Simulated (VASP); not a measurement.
# Sr3TeC (R-3c) in VASP: further runs

The runs below take Sr3TeC through single point, with PBE.

All numbers are computed with VASP 6.6.1; they aren't measurements. Logs are shortened: lines on timing, memory, paths and dates and some standing lists are left out, and cuts for length are marked.

## Step 1: The cell of the first run

It takes space group R-3c (No. 167, trigonal). The conventional cell has a = 7.635 Å, b = 7.635 Å, c = 18.583 Å, α = 90.00°, β = 90.00°, γ = 120.00°. Sr (site symmetry 2) has 2 C at 2.71 Å and 1 Te at 3.54 Å within 3.6 Å. Within 4.7 Å of Te (site symmetry 32) lie 12 Sr at 3.54 to 4.10 Å and 8 C at 4.65 to 4.67 Å. C (site symmetry -3) has 6 Sr at 2.71 Å within 3.6 Å.

## Step 2: Single point, PBE

Contents of INCAR:

```
SYSTEM = Sr3TeC
PREC = Accurate
ENCUT = 520
EDIFF = 1E-7
ISMEAR = 0
SIGMA = 0.1
LREAL = .False.
LASPH = .True.
NELM = 100
ALGO = Normal
ISIF = 2
LWAVE = .False.
LCHARG = .False.
GGA = PE
NBANDS = 51
```

Contents of KPOINTS:

```
regular mesh
0
Gamma
  6 6 6
  0 0 0
```

Contents of POSCAR:

```
Sr3TeC
1.0
    3.8173751870      2.2039625918      6.1943995036
   -3.8173751870      2.2039625918      6.1943995036
    0.0000000000     -4.4079251836      6.1943995036
Sr Te C
6 2 2
Direct
    0.7865781431      0.2500000000      0.7134218569
    0.7134218569      0.7865781431      0.2500000000
    0.2500000000      0.7134218569      0.7865781431
    0.2134218569      0.7500000000      0.2865781431
    0.2865781431      0.2134218569      0.7500000000
    0.7500000000      0.2865781431      0.2134218569
    0.7500000000      0.7500000000      0.7500000000
    0.2500000000      0.2500000000      0.2500000000
    0.5000000000      0.5000000000      0.5000000000
    0.0000000000      0.0000000000      0.0000000000
```

Potentials or basis: VASP PAW PBE potentials, release 64 (Sr_sv, Te, C).

Launch:

```
cat potpaw_PBE.64/Sr_sv/POTCAR potpaw_PBE.64/Te/POTCAR potpaw_PBE.64/C/POTCAR > POTCAR
mpirun -np 1 vasp_std > vasp.out
```

OUTCAR:

```text
SYSTEM = Sr3TeC
   PREC = Accurate
   ENCUT = 520
   EDIFF = 1E-7
   ISMEAR = 0
   LREAL = .False.
   LASPH = .True.
   NELM = 100
   ISIF = 2
   GGA = PE

 ion  position               nearest neighbor table
   1  0.787  0.250  0.713-  10 2.71   9 2.71   8 3.54   6 3.81   6 3.81   7 3.81   5 3.81   5 3.81
                             7 3.81   2 3.85   2 3.85   3 3.85   3 3.85   8 4.10   4 5.01   4 5.01
   2  0.713  0.787  0.250-   9 2.71  10 2.71   8 3.54   7 3.81   7 3.81   6 3.81   4 3.81   6 3.81
                             4 3.81   1 3.85   3 3.85   3 3.85   1 3.85   8 4.10   5 5.01   5 5.01
   3  0.250  0.713  0.787-   9 2.71  10 2.71   8 3.54   4 3.81   4 3.81   5 3.81   7 3.81   5 3.81
                             7 3.81   2 3.85   2 3.85   1 3.85   1 3.85   8 4.10   6 5.01   6 5.01
   4  0.213  0.750  0.287-  10 2.71   9 2.71   7 3.54   3 3.81   3 3.81   8 3.81   2 3.81   8 3.81
                             2 3.81   5 3.85   5 3.85   6 3.85   6 3.85   7 4.10   1 5.01   1 5.01
   5  0.287  0.213  0.750-   9 2.71  10 2.71   7 3.54   8 3.81   8 3.81   1 3.81   3 3.81   3 3.81
                             1 3.81   6 3.85   4 3.85   4 3.85   6 3.85   7 4.10   2 5.01   2 5.01
   6  0.750  0.287  0.213-   9 2.71  10 2.71   7 3.54   1 3.81   1 3.81   2 3.81   8 3.81   8 3.81
                             2 3.81   5 3.85   5 3.85   4 3.85   4 3.85   7 4.10   3 5.01   3 5.01
   7  0.750  0.750  0.750-   4 3.54   6 3.54   5 3.54   2 3.81   2 3.81   1 3.81   3 3.81   1 3.81
                             3 3.81   4 4.10   6 4.10   5 4.10
   8  0.250  0.250  0.250-   1 3.54   3 3.54   2 3.54   5 3.81   5 3.81   6 3.81   4 3.81   4 3.81
                             6 3.81   1 4.10   3 4.10   2 4.10
   9  0.500  0.500  0.500-   2 2.71   5 2.71   3 2.71   6 2.71   1 2.71   4 2.71
  10  0.000  0.000  0.000-   2 2.71   5 2.71   4 2.71   1 2.71   3 2.71   6 2.71

  LATTYP: Found a trigonal (rhomboedric) cell.
 ALAT       =     7.6026567484
 COS(alpha) =     0.4957697202

  Lattice vectors:

 A1 = (   3.8173751870,   2.2039625918,   6.1943995036)
 A2 = (  -3.8173751870,   2.2039625918,   6.1943995036)
 A3 = (   0.0000000000,  -4.4079251836,   6.1943995036)

Analysis of symmetry for initial positions (statically):
=====================================================================
 Subroutine PRICEL returns:
 Original cell was already a primitive cell.

 Routine SETGRP: Setting up the symmetry group for a
 trigonal (rhombohedral) supercell.

 Subroutine GETGRP returns: Found 12 space group operations
 (whereof  6 operations were pure point group operations)
 out of a pool of 12 trial point group operations.

The static configuration has the point symmetry S_6 .
 The point group associated with its full space group is D_3d.

Analysis of symmetry for dynamics (positions and initial velocities):
=====================================================================
 Subroutine PRICEL returns:
 Original cell was already a primitive cell.

 Routine SETGRP: Setting up the symmetry group for a
 trigonal (rhombohedral) supercell.

 Subroutine GETGRP returns: Found 12 space group operations
 (whereof  6 operations were pure point group operations)
 out of a pool of 12 trial point group operations.

The dynamic configuration has the point symmetry S_6 .
 The point group associated with its full space group is D_3d.

 Subroutine INISYM returns: Found 12 space group operations
 (whereof  6 operations are pure point group operations),
 and found     1 'primitive' translations

----------------------------------------------------------------------------------------

                                     Primitive cell

  volume of cell :     312.6940

  direct lattice vectors                    reciprocal lattice vectors
     3.817375187  2.203962592  6.194399504     0.130980052  0.075621368  0.053812050
    -3.817375187  2.203962592  6.194399504    -0.130980052  0.075621368  0.053812050
     0.000000000 -4.407925184  6.194399504     0.000000000 -0.151242736  0.053812050

  length of vectors
     7.602656748  7.602656748  7.602656748     0.160530689  0.160530689  0.160530689

  position of ions in fractional coordinates (direct lattice)
     0.786578143  0.250000000  0.713421857
     0.713421857  0.786578143  0.250000000
     0.250000000  0.713421857  0.786578143
     0.213421857  0.750000000  0.286578143
     0.286578143  0.213421857  0.750000000
     0.750000000  0.286578143  0.213421857
     0.750000000  0.750000000  0.750000000
     0.250000000  0.250000000  0.250000000
[... 28 lines left out ...]
    -0.021830009  0.012603561  0.008968675    -0.000000000  0.166666667 -0.000000000
     0.000000000 -0.025207123  0.008968675    -0.000000000 -0.000000000  0.166666667

  Length of vectors
     0.026755115  0.026755115  0.026755115

  Shift w.r.t. Gamma in fractional coordinates (k-lattice)
     0.000000000  0.000000000  0.000000000

 Subroutine IBZKPT returns following result:
 ===========================================

 Found     32 irreducible k-points:

 Following reciprocal coordinates:
            Coordinates               Weight
  0.000000  0.000000  0.000000      1.000000
  0.166667 -0.000000  0.000000      6.000000
  0.333333 -0.000000  0.000000      6.000000
  0.500000 -0.000000  0.000000      3.000000
  0.166667  0.166667 -0.000000      6.000000
  0.333333  0.166667  0.000000     12.000000
[... 16 lines left out ...]
  0.500000  0.500000  0.166667      6.000000
 -0.333333  0.500000  0.166667     12.000000
 [... further k-points ...]
   k-points           NKPTS =     32   k-points in BZ     NKDIM =     32   number of bands    NBANDS=     51
   number of dos      NEDOS =    301   number of ions     NIONS =     10
   total plane-waves  NPLWV = 216000
   dimension x,y,z NGX =    60 NGY =   60 NGZ =   60
   dimension x,y,z NGXF=   120 NGYF=  120 NGZF=  120
   ions per type =               6   2   2
   NGX,Y,Z   is equivalent  to a cutoff of  13.12, 13.12, 13.12 a.u.
   NGXF,Y,Z  is equivalent  to a cutoff of  26.24, 26.24, 26.24 a.u.
 SYSTEM =  Sr3TeC
   PREC   = accura    normal or accurate (medium, high low for compatibility)
   ISTART =      0    job   : 0-new  1-cont  2-samecut
   ICHARG =      2    charge: 1-file 2-atom 10-const
   ISPIN  =      1    spin polarized calculation?
   LNONCOLLINEAR =      F non collinear calculations
   LSORBIT =      F    spin-orbit coupling
   LASPH  =      T    aspherical Exc in radial PAW
   ENCUT  =  520.0 eV  38.22 Ry    6.18 a.u.  14.14 14.14 14.14*2*pi/ulx,y,z
   NELM   =    100;   NELMIN=  2; NELMDL= -5     # of ELM steps
   EDIFF  = 0.1E-06   stopping-criterion for ELM
   LREAL  =      F    real-space projection
   EDIFFG = 0.1E-05   stopping-criterion for IOM
   NSW    =      0    number of steps for IOM
   IBRION =     -1    ionic relax: 0-MD 1-quasi-New 2-CG
   NFREE  =      0    steps in history (QN), initial steepest desc. (CG)
   ISIF   =      2    stress and relaxation
   ISYM   =      2    0-nonsym 1-usesym 2-fastsym
   POTIM  = 0.5000    time-step for ionic-motion
   TEBEG  =    0.0;   TEEND  =   0.0 temperature during run
   PSTRESS=    0.0 pullay stress
   NELECT =      80.0000    total number of electrons
   NUPDOWN=      -1.0000    fix difference up-down
   EMIN   =  10.00;   EMAX   =-10.00  energy-range for DOS
   EFERMI =   0.00;   METHOD = LEGACY
   ISMEAR =     0;   SIGMA  =   0.10  broadening in eV -4-tet -1-fermi 0-gaus
   EFERMI_NEDOS =   21; number of points for ismear=-14 and -15
   IALGO  =     38    algorithm
   IMIX   =      4    mixing-type and parameters
     AMIX     =   0.40;   BMIX     =  1.00
     AMIX_MAG =   1.60;   BMIX_MAG =  1.00
  volume/ion in A,a.u.               =      31.27       211.02
  Fermi-wavevector in a.u.,A,eV,Ry     =   1.039278  1.963950 14.695630  1.080098
  Thomas-Fermi vector in A             =   2.173801
   LORBIT       =      0    0 simple, 1 ext, 2 COOP (PROOUT), +10 PAW based schemes
   GGA     = PE    functional components
   LHFCALC =     F    Hartree Fock is set to
   AEXX    =    0.0000 exact exchange contribution
   IVDW    =     0    specifies the selected vdW correction
   LEPSILON=     F    determine dielectric tensor
   LRPA    =     F    only Hartree local field effects (RPA)
 non-spin polarized calculation
 Gauss-broadening in eV      SIGMA  =   0.10
  energy-cutoff  :      520.00
  volume of cell :      312.69
 maximum number of plane-waves:      8448
 NGX is ok and might be reduce to    60

 number of electron      80.0000001 magnetization

 Free energy of the ion-electron system (eV)
  ---------------------------------------------------
  ext. energy  EPLUGINS =         0.00000000
  ---------------------------------------------------
  free energy    TOTEN  =       -38.27813209 eV

  energy without entropy =      -38.26912067  energy(sigma->0) =      -38.27362638

 E-fermi :   3.8833     XC(G=0):  -8.6827

 val. band max:        3.7795218356   @ k =   0.3333   0.1667   0.1667
 cond. band min:       3.9114554989   @ k =   0.1667   0.1667  -0.0000
 fundamental gap:      0.1319336633
 Fermi energy:         3.8833478351

 k-point     1 :       0.0000    0.0000    0.0000
  band No.  band energies     occupation
      1     -31.8657      2.00000
      2     -31.8247      2.00000
      3     -31.8247      2.00000
      4     -31.8211      2.00000
      5     -31.8035      2.00000
      6     -31.8035      2.00000
[... 1285 lines left out ...]
     50       6.1105      0.00000
     51       6.2122      0.00000

 [... further k-points ...]

------------------------ aborting loop because EDIFF is reached ----------------------------------------

  FORCE on cell =-STRESS in cart. coord.  units (eV):
  Direction    XX          YY          ZZ          XY          YZ          ZX
  --------------------------------------------------------------------------------------
  -------------------------------------------------------------------------------------
  Total        0.2767565      0.2767565      0.2812853      0.0000000      0.0000000      0.0000000
  in kB        1.4180413      1.4180413      1.4412460      0.0000000      0.0000000      0.0000000
  external PRESSURE =       1.4257762 kB  Pullay stress =       0.0000000 kB

 VOLUME and BASIS-vectors are now :
 -----------------------------------------------------------------------------
  energy-cutoff  :      520.00
  volume of cell :      312.69
      direct lattice vectors                 reciprocal lattice vectors
     3.817375187  2.203962592  6.194399504     0.130980052  0.075621368  0.053812050
    -3.817375187  2.203962592  6.194399504    -0.130980052  0.075621368  0.053812050
     0.000000000 -4.407925184  6.194399504     0.000000000 -0.151242736  0.053812050

 POSITION                                       TOTAL-FORCE (eV/Angst)
 -----------------------------------------------------------------------------------
      2.04832     -0.86013     10.84020         0.000939      0.001627     -0.000000
     -0.27926      2.20396     10.84020        -0.001878      0.000000      0.000000
     -1.76906     -1.34383     10.84020         0.000939     -0.001627     -0.000000
     -2.04832      0.86013      7.74300        -0.000939     -0.001627     -0.000000
      0.27926     -2.20396      7.74300         0.001878      0.000000     -0.000000
      1.76906      1.34383      7.74300        -0.000939      0.001627     -0.000000
      0.00000      0.00000     13.93740         0.000000      0.000000     -0.000000
      0.00000      0.00000      4.64580         0.000000      0.000000     -0.000000
      0.00000      0.00000      9.29160         0.000000      0.000000     -0.000000
      0.00000      0.00000      0.00000         0.000000      0.000000     -0.000000
 -----------------------------------------------------------------------------------
    total drift:                               -0.000000     -0.000000      0.000000

  FREE ENERGIE OF THE ION-ELECTRON SYSTEM (eV)
  ---------------------------------------------------
  free  energy   TOTEN  =       -38.2781320886 eV

  energy  without entropy=      -38.2691206716  energy(sigma->0) =      -38.27362638
```

It took 9.8 min on 1 thread of Intel Xeon Platinum 8488C (Sapphire Rapids), shared host; peak memory 0.75 GiB.

Results:

| Quantity | Value |
| --- | --- |
| Free energy | -38.2781 eV |
| Pressure | 0.1 GPa |
| Band gap on the k mesh | 0.01 eV |

Caveat: the smearing spreads over this small gap; semilocal functionals underestimate gaps, and a narrow one can read as zero; spin-orbit coupling is left out, which moves the levels of the heavy elements.

(Continued in part 2 of 2.)

The gap in the log of VASP goes by the Fermi energy; the results here count the filled bands.